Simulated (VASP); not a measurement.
Write the native input for VASP 6.6.1 that does the following.

- Task: single point
- Functional: PBEsol
- Potentials or basis: VASP PAW PBE potentials, release 64 (Bi_d)
- Cutoff: 500 eV
- k mesh: 6 × 6 × 6
- Occupations: gaussian, width 0.1 eV
- Spin: no spin polarisation
- Dipole correction: no
- Further INCAR settings: ALGO = Normal; EDIFF = 1e-06; NBANDS = 14

The structure of Bi lies in POSCAR:

```
Bi
1.0
   -1.9814305318      1.9814305318      1.9814305318
    1.9814305318     -1.9814305318      1.9814305318
    1.9814305318      1.9814305318     -1.9814305318
Bi
1
Direct
    0.0000000000      0.0000000000      0.0000000000
```

This isn't the form of Bi at room conditions, which is rhombohedral.

One way to write it, as run:

INCAR

```
PREC = Accurate
ENCUT = 500
EDIFF = 1E-6
ISMEAR = 0
SIGMA = 0.1
LREAL = F
LASPH = T
NELM = 120
ALGO = Normal
ISIF = 2
LWAVE = F
LCHARG = F
GGA = PS
NBANDS = 14
GGA_COMPAT = F
```

KPOINTS

```
regular mesh
0
Gamma
  6 6 6
```

Potentials or basis: VASP PAW PBE potentials, release 64 (Bi_d).

Run with:

```sh
$ cat potpaw_PBE.64/Bi_d/POTCAR > POTCAR
$ mpirun -np 1 vasp_std > vasp.out
```

Results of the run:

| Quantity | Value |
| --- | --- |
| Pressure | -1.8 GPa |
| Band gap on the k mesh | zero (an odd number of electrons rules out a gap without spin polarisation) |

Caveat: the k points lie up to 0.37 Å⁻¹ apart, too coarse for converged energies and pressures of a metal; the PAW data sets were made with another functional, which shifts forces and pressure a little; spin-orbit coupling is left out, which moves the levels of the heavy elements.

Run time: 7.7 s on 1 thread of Intel Xeon 8481C (shared host), peak memory 0.15 GiB.
